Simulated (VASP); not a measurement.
Input of a VASP 6.6.1 run:

File INCAR:

```
SYSTEM = Li2Pt
PREC = Accurate ; ENCUT = 650
EDIFF = 1E-8 ; ISMEAR = -1
SIGMA = 0.03 ; LREAL = .False.
LASPH = .True. ; NELM = 120
ALGO = Normal ; ISIF = 2
LWAVE = .False. ; LCHARG = .False.
LEFG = .True. ; NBANDS = 15
GGA_COMPAT = .False.
```

File KPOINTS:

```
regular mesh
0
Gamma
  9 9 12
  0 0 0
```

The input POSCAR:

```
Li2Pt
1.0
    4.1859989866      0.0000000000      0.0000000000
   -2.0929994933      3.6251814627      0.0000000000
    0.0000000000      0.0000000000      2.6077800000
Li Pt
2 1
Direct
    0.3333333333      0.6666666667      0.5000000000
    0.6666666667      0.3333333333      0.5000000000
    0.0000000000      0.0000000000      0.0000000000
```

Potentials or basis: VASP PAW LDA potentials, release 64 (Li_sv, Pt).

The run is started by

```bash
$ cat potpaw_LDA.64/Li_sv/POTCAR potpaw_LDA.64/Pt/POTCAR > POTCAR
$ mpirun -np 1 vasp_std > vasp.out
```

What does it give for the pressure?

-2.3 GPa.

What does it give for the band gap on the k mesh?

Zero (bands 8 and 9 overlap by 1.87 eV).

Electric field gradients, principal values (V/Å²):
```
atom    least   middle  greatest (by size)
1 Li   -0.192   -0.196               0.388
2 Li   -0.192   -0.196               0.388
3 Pt  148.959  148.959            -297.918
```

Caveat: the cell differs from its parent crystal (zz strain of -2 %); without QUAD_EFG the Cq values of the log hold for a quadrupole moment of 1 mb, not for the nuclei; spin-orbit coupling is left out, which moves the levels of the heavy elements.

The VASP run behind this (3 atoms in its input) took 45 s on one MPI rank of Intel Xeon 8481C. The host was shared with other jobs.
